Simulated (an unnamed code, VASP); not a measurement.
**One calculation of CrSeS, two programs**

```xyz
3
Lattice="3.1547 0.0000 0.0000 -1.5773 2.7320 0.0000 0.0000 0.0000 29.8098" Properties=species:S:1:pos:R:3 pbc="T T T"
Cr    0.0000    0.0000    9.0804
S     0.0000    1.8214   10.4584
Se    1.5773    0.9107    7.4612
```

Alike in both runs: task single point; functional PBE; k mesh 3 × 3 × 1; occupations fermi-dirac, width 0.02 eV; no spin polarisation.

|  | VASP | unnamed code |
| --- | --- | --- |
| version | VASP 6.6.1 | unnamed code |
| potentials or method | VASP PAW PBE potentials, release 64 (Cr_pv, S, Se) | plane waves |
| plane-wave cutoff (eV) | 400 | 420 |
| valence electrons in the cell | 24 | 36 |

```tsv
	VASP	unnamed code	unnamed code less VASP
rms of the force components (eV/Å)	0.226	0.233	+0.0078
```

Atom by atom the forces differ by 0.012 eV/Å (rms over components). VASP's potentials hold 24 valence electrons a cell and the unnamed code's 36, so a difference there can come from the potentials and not from the codes.

The k mesh is coarse, so the values compare programs but aren't converged.

Run times:

|  | VASP | unnamed code |
| --- | --- | --- |
| wall time | not given | 1 s |
| run on | 1 core | 4 threads |
| processor | Intel Xeon 6975P-C (Granite Rapids) | Arm Neoverse V1 |
| launch command | `mpirun -np 1 vasp_std > vasp.out` | `dft run input.yaml --threads 4 --pin off --max-ram 4608MiB --backend cpu --events-out ev --progress --plain --runs-dir out` |

Each time is that of a single run on a host shared with other jobs, which can slow it. A run may also have computed things that aren't shown. The unnamed code was a development build.
